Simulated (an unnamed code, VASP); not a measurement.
# LiNbO3: VASP beside the unnamed code

INCAR

```
ALGO = Normal
EDIFF = 1E-6
ENCUT = 750
GGA = PS
GGA_COMPAT = False
ISIF = 2
ISMEAR = 0
LASPH = True
LCHARG = False
LREAL = False
LWAVE = False
NBANDS = 45
NELM = 120
PREC = Accurate
SIGMA = 0.01
```

File KPOINTS:

```
k-points
0
Gamma
  6 6 6
```

POSCAR

```
LiNbO3
1.0
    2.5758000000      1.4871388217      4.6230000005
   -2.5758000000      1.4871388217      4.6230000005
    0.0000000000     -2.9742776484      4.6229999989
Li Nb O
2 2 6
Direct
    0.7182801281      0.7182801281      0.7182801281
    0.2182801281      0.2182801281      0.2182801281
    1.0005230427      1.0005230427      1.0005230427
    0.5005230427      0.5005230427      0.5005230427
    0.2799848283      0.6411984762      0.8881985246
    0.6411984762      0.8881985246      0.2799848283
    0.8881985246      0.2799848283      0.6411984762
    0.3881985246      0.1411984762      0.7799848283
    0.7799848283      0.3881985246      0.1411984762
    0.1411984762      0.7799848283      0.3881985246
```

Input for the unnamed code:

```yaml
crystal:
  lattice:
    - [2.5758, 1.4871388217, 4.6230000005]
    - [-2.5758, 1.4871388217, 4.6230000005]
    - [0.0, -2.9742776484, 4.6229999989]
  atoms:
    - { symbol: Li, position: [0.7182801281, 0.7182801281, 0.7182801281] }
    - { symbol: Li, position: [0.2182801281, 0.2182801281, 0.2182801281] }
    - { symbol: Nb, position: [1.0005230427, 1.0005230427, 1.0005230427] }
    - { symbol: Nb, position: [0.5005230427, 0.5005230427, 0.5005230427] }
    - { symbol: O, position: [0.2799848283, 0.6411984762, 0.8881985246] }
    - { symbol: O, position: [0.6411984762, 0.8881985246, 0.2799848283] }
    - { symbol: O, position: [0.8881985246, 0.2799848283, 0.6411984762] }
    - { symbol: O, position: [0.3881985246, 0.1411984762, 0.7799848283] }
    - { symbol: O, position: [0.7799848283, 0.3881985246, 0.1411984762] }
    - { symbol: O, position: [0.1411984762, 0.7799848283, 0.3881985246] }
basis:
  ecutwfc: 420
  xc_grid: 2
kpoints:
  mp_grid: { grid: [6, 6, 6] }
hamiltonian:
  xc: pbesol
  pseudopotentials: { kind: paw, paw: { folder: soft_1 } }
scf:
  occupations: { method: fixed }
output:
  forces: true
  stress: true
  eigenvalues: true
  polarization: {}
```

Change from the starting cell: polar distortion scaled by 1.00.

Alike in both runs: task single point; functional PBEsol; k mesh 6 × 6 × 6; no spin polarisation.

```csv
,VASP,unnamed code
version,VASP 6.6.1,unnamed code
potentials or method,"VASP PAW PBE potentials, release 64 (Li_sv, Nb_sv, O)","scalar-relativistic, plane waves, PAW"
plane-wave cutoff (eV),750,420
occupations,"gaussian, width 0.01 eV",fixed
valence electrons in the cell,68,68
```

The unnamed code gave:

| Quantity | Value |
| --- | --- |
| gap on the k mesh at the Fermi level (eV) | 3.51 |
| least direct gap on the mesh (eV) | 3.52 |
| pressure (GPa) | -1.1 |
| traceless stress, the component that is largest in VASP (GPa) | -0.07 |
| rms of the force components (eV/Å) | 0.000 |

Problem. Estimate VASP's values.

Solution. gap on the k mesh at the Fermi level (eV): 3.50; least direct gap on the mesh (eV): 3.51; pressure (GPa): -1.5; traceless stress, the component that is largest in VASP (GPa): -0.08; rms of the force components (eV/Å): 0.015.

VASP's potentials were made for PBE, not for PBEsol, and the unnamed code warns of the same on its side. Atom by atom the forces differ by 0.015 eV/Å (rms over components).

Cost of the runs:

- unnamed code: 6 s of wall time on 8 threads of an Intel Xeon Platinum 8259CL (Skylake/Cascade Lake), started by `dft run input.yaml --threads 8 --pin off --max-ram 22528MiB --backend cpu --events-out ev --progress --plain --runs-dir out`.

Each time is that of a single run on a host shared with other jobs, which can slow it. A time includes anything else that the run computed. The unnamed code was a development build. These times show the scale of the cost.
